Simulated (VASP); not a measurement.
# SnSe in VASP: single point with r2SCAN

Aim: the single point of SnSe with r2SCAN.

Everything below comes from runs of VASP 6.6.1. Logs are shortened: lines on timing, memory, paths and dates and some standing lists are left out, and cuts for length are marked.

### 1 The cell of the first run

The cell holds a slab with vacuum, 4 atoms: a = 4.286 Å, b = 4.286 Å, c = 10.990 Å, α = 90.00°, β = 90.00°, γ = 90.00°.

### 2 Single point, r2SCAN

Contents of POSCAR:

```
SnSe
1.0
    4.2860912136      0.0000000000      0.0000000000
    0.0000000000      4.2860912136      0.0000000000
    0.0000000000      0.0000000000     10.9898720389
Sn Se
2 2
Direct
    0.5000000000      0.0000000000      0.3713950958
    0.0000000000      0.5000000000      0.6286049042
    0.5000000000      0.0000000000      0.6150885966
    0.0000000000      0.5000000000      0.3849114034
```

Contents of INCAR.step1:

```
SYSTEM = SnSe
PREC = Accurate
ENCUT = 550
ISMEAR = -1
SIGMA = 0.1
LREAL = .FALSE.
LASPH = .TRUE.
NELM = 120
NBANDS = 28
GGA = PE
ALGO = Normal
EDIFF = 1E-5
LWAVE = .TRUE.
LCHARG = .FALSE.
GGA_COMPAT = .FALSE.
```

Contents of INCAR.step2:

```
SYSTEM = SnSe
PREC = Accurate
ENCUT = 550
EDIFF = 1E-6
ISMEAR = -1
SIGMA = 0.1
LREAL = .FALSE.
LASPH = .TRUE.
NELM = 120
ALGO = Normal
ISIF = 2
LWAVE = .FALSE.
LCHARG = .FALSE.
METAGGA = R2SCAN
LMIXTAU = .TRUE.
NBANDS = 28
ISTART = 1
GGA_COMPAT = .FALSE.
```

Contents of KPOINTS:

```
Automatic mesh
0
G
  6 6 2
  0 0 0
```

Potentials or basis: VASP PAW PBE potentials, release 64 (Sn_d, Se).

Command:

```console
cat potpaw_PBE.64/Sn_d/POTCAR potpaw_PBE.64/Se/POTCAR > POTCAR
cp INCAR.step1 INCAR
mpirun -np 1 vasp_std > vasp.out
cp INCAR.step2 INCAR
mpirun -np 1 vasp_std > vasp.out
```

OUTCAR:

```text
SYSTEM = SnSe
   PREC = Accurate
   ENCUT = 550
   EDIFF = 1E-6
   ISMEAR = -1
   LREAL = .FALSE.
   LASPH = .TRUE.
   NELM = 120
   ISIF = 2
   METAGGA = R2SCAN
   ISTART = 1

 ion  position               nearest neighbor table
   1  0.500  0.000  0.371-   3 2.68   4 3.03   4 3.03   4 3.03   4 3.03
   2  0.000  0.500  0.629-   4 2.68   3 3.03   3 3.03   3 3.03   3 3.03
   3  0.500  0.000  0.615-   1 2.68   2 3.03   2 3.03   2 3.03   2 3.03
   4  0.000  0.500  0.385-   2 2.68   1 3.03   1 3.03   1 3.03   1 3.03

  LATTYP: Found a simple tetragonal cell.
 ALAT       =     4.2860912136
 C/A-ratio  =     2.5640779655

  Lattice vectors:

 A1 = (   4.2860912136,   0.0000000000,   0.0000000000)
 A2 = (   0.0000000000,   4.2860912136,   0.0000000000)
 A3 = (   0.0000000000,   0.0000000000,  10.9898720389)

Analysis of symmetry for initial positions (statically):
=====================================================================
 Subroutine PRICEL returns:
 Original cell was already a primitive cell.

 Routine SETGRP: Setting up the symmetry group for a
 simple tetragonal supercell.

 Subroutine GETGRP returns: Found 16 space group operations
 (whereof  8 operations were pure point group operations)
 out of a pool of 16 trial point group operations.

The static configuration has the point symmetry D_2d.
 The point group associated with its full space group is D_4h.

Analysis of symmetry for dynamics (positions and initial velocities):
=====================================================================
 Subroutine PRICEL returns:
 Original cell was already a primitive cell.

 Routine SETGRP: Setting up the symmetry group for a
 simple tetragonal supercell.

 Subroutine GETGRP returns: Found 16 space group operations
 (whereof  8 operations were pure point group operations)
 out of a pool of 16 trial point group operations.

The dynamic configuration has the point symmetry D_2d.
 The point group associated with its full space group is D_4h.

 Subroutine INISYM returns: Found 16 space group operations
 (whereof  8 operations are pure point group operations),
 and found     1 'primitive' translations

----------------------------------------------------------------------------------------

[... 86 lines left out ...]
   LNONCOLLINEAR =      F non collinear calculations
   LSORBIT =      F    spin-orbit coupling
   LASPH  =      T    aspherical Exc in radial PAW
   ENCUT  =  550.0 eV  40.42 Ry    6.36 a.u.   8.20  8.20 21.02*2*pi/ulx,y,z
   NELM   =    120;   NELMIN=  2; NELMDL=  0     # of ELM steps
   EDIFF  = 0.1E-05   stopping-criterion for ELM
   LREAL  =      F    real-space projection
   EDIFFG = 0.1E-04   stopping-criterion for IOM
   NSW    =      0    number of steps for IOM
   IBRION =     -1    ionic relax: 0-MD 1-quasi-New 2-CG
   NFREE  =      0    steps in history (QN), initial steepest desc. (CG)
   ISIF   =      2    stress and relaxation
   ISYM   =      2    0-nonsym 1-usesym 2-fastsym
   POTIM  = 0.5000    time-step for ionic-motion
   TEBEG  =    0.0;   TEEND  =   0.0 temperature during run
   PSTRESS=    0.0 pullay stress
   NELECT =      40.0000    total number of electrons
   NUPDOWN=      -1.0000    fix difference up-down
   EMIN   =  10.00;   EMAX   =-10.00  energy-range for DOS
   EFERMI =   0.00;   METHOD = LEGACY
   ISMEAR =    -1;   SIGMA  =   0.10  broadening in eV -4-tet -1-fermi 0-gaus
   EFERMI_NEDOS =   21; number of points for ismear=-14 and -15
   IALGO  =     38    algorithm
   IMIX   =      4    mixing-type and parameters
     AMIX     =   0.40;   BMIX     =  1.00
     AMIX_MAG =   1.60;   BMIX_MAG =  1.00
  volume/ion in A,a.u.               =      50.47       340.61
  Fermi-wavevector in a.u.,A,eV,Ry     =   0.954384  1.803524 12.392843  0.910848
  Thomas-Fermi vector in A             =   2.083125
   LORBIT       =      0    0 simple, 1 ext, 2 COOP (PROOUT), +10 PAW based schemes
   METAGGA = R2SCAN    functional components
   LHFCALC =     F    Hartree Fock is set to
   AEXX    =    0.0000 exact exchange contribution
   IVDW    =     0    specifies the selected vdW correction
   LEPSILON=     F    determine dielectric tensor
   LRPA    =     F    only Hartree local field effects (RPA)
 non-spin polarized calculation
  energy-cutoff  :      550.00
  volume of cell :      201.89
 maximum number of plane-waves:      5960
 NGX is ok and might be reduce to    36

 number of electron      40.0000018 magnetization

 Free energy of the ion-electron system (eV)
  ---------------------------------------------------
  ext. energy  EPLUGINS =         0.00000000
  ---------------------------------------------------
  free energy    TOTEN  =       -79.57330733 eV

  energy without entropy =      -79.57317594  energy(sigma->0) =      -79.57324163

 E-fermi :   1.3096     XC(G=0):  -6.1914

 val. band max:        0.4481807024   @ k =   0.3333   0.0000   0.5000
 cond. band min:       2.2108070503   @ k =   0.0000   0.0000   0.5000
 fundamental gap:      1.7626263479
 Fermi energy:         1.3095867933

 k-point     1 :       0.0000    0.0000    0.0000
  band No.  band energies     occupation
      1     -21.3203      2.00000
      2     -21.3153      2.00000
      3     -21.3152      2.00000
      4     -21.3086      2.00000
      5     -21.2924      2.00000
      6     -21.2611      2.00000
[... 609 lines left out ...]
     27       7.4826      0.00000
     28       7.4826      0.00000

------------------------ aborting loop because EDIFF is reached ----------------------------------------

  FORCE on cell =-STRESS in cart. coord.  units (eV):
  Direction    XX          YY          ZZ          XY          YZ          ZX
  --------------------------------------------------------------------------------------
  -------------------------------------------------------------------------------------
  Total       -0.0151650     -0.0151650      0.0281574      0.0000000      0.0000000      0.0000000
  in kB       -0.1203480     -0.1203480      0.2234539      0.0000000      0.0000000      0.0000000
  external PRESSURE =      -0.0057474 kB  Pullay stress =       0.0000000 kB

 VOLUME and BASIS-vectors are now :
 -----------------------------------------------------------------------------
  energy-cutoff  :      550.00
  volume of cell :      201.89
      direct lattice vectors                 reciprocal lattice vectors
     4.286091214  0.000000000  0.000000000     0.233312814  0.000000000  0.000000000
     0.000000000  4.286091214  0.000000000     0.000000000  0.233312814  0.000000000
     0.000000000  0.000000000 10.989872039     0.000000000  0.000000000  0.090992870

 POSITION                                       TOTAL-FORCE (eV/Angst)
 -----------------------------------------------------------------------------------
      2.14305      0.00000      4.08158        -0.000000      0.000000     -0.008264
      0.00000      2.14305      6.90829         0.000000      0.000000      0.008264
      2.14305      0.00000      6.75974        -0.000000      0.000000      0.013139
      0.00000      2.14305      4.23013         0.000000      0.000000     -0.013139
 -----------------------------------------------------------------------------------
    total drift:                                0.000000      0.000000      0.000000

  FREE ENERGIE OF THE ION-ELECTRON SYSTEM (eV)
  ---------------------------------------------------
  free  energy   TOTEN  =       -79.5733073270 eV

  energy  without entropy=      -79.5731759385  energy(sigma->0) =      -79.57324163
```

OUTCAR.step1:

```text
SYSTEM = SnSe
   PREC = Accurate
   ENCUT = 550
   ISMEAR = -1
   LREAL = .FALSE.
   LASPH = .TRUE.
   NELM = 120
[... 843 lines left out ...]
      0.00000      2.14305      6.90829        -0.000000      0.000000      0.149574
      2.14305      0.00000      6.75974         0.000000      0.000000      0.276508
      0.00000      2.14305      4.23013        -0.000000      0.000000     -0.276508
 -----------------------------------------------------------------------------------
    total drift:                                0.000000      0.000000      0.000000

  FREE ENERGIE OF THE ION-ELECTRON SYSTEM (eV)
  ---------------------------------------------------
  free  energy   TOTEN  =       -16.2460600305 eV

  energy  without entropy=      -16.2456334707  energy(sigma->0) =      -16.24584675
```

It took 7.2 min on 1 thread of Intel Xeon (Emerald Rapids), shared host; peak memory 0.42 GiB.

Results:

```yaml
Free_energy: -79.5733 eV
Largest_force: 0.013 eV/Å
Band_gap_on_the_k_mesh: 1.76 eV (least direct gap 1.77 eV)
```

Forces on the atoms (eV/Å):
```
Sn   0.000  0.000 -0.008
Sn   0.000  0.000  0.008
Se   0.000  0.000  0.013
Se   0.000  0.000 -0.013
```

Levels at points of the mesh, in eV from the valence-band top:
```tsv
k point	band 17	band 18	band 19	band 20	band 21	band 22	band 23	band 24
(0.00, 0.00, 0.00)	-3.16	-1.79	-1.79	-0.26	1.90	4.21	4.24	4.76
(0.50, 0.00, 0.00)	-1.62	-1.62	-0.15	-0.15	1.85	1.85	2.33	2.33
(0.50, 0.50, 0.00)	-3.30	-3.30	-1.76	-1.76	4.03	4.03	5.17	5.17
(0.00, 0.00, 0.50)	-3.16	-1.79	-1.79	-0.26	1.76	4.24	4.76	4.76
(0.50, 0.00, 0.50)	-1.62	-1.62	-0.15	-0.15	1.85	1.85	2.33	2.33
(0.50, 0.50, 0.50)	-3.30	-3.30	-1.76	-1.76	4.00	4.00	5.23	5.23
```

Caveat: there is no dipole correction, which matters where the two faces differ; the PAW data sets were made with another functional, which shifts forces and pressure a little; spin-orbit coupling is left out, which moves the levels of the heavy elements.
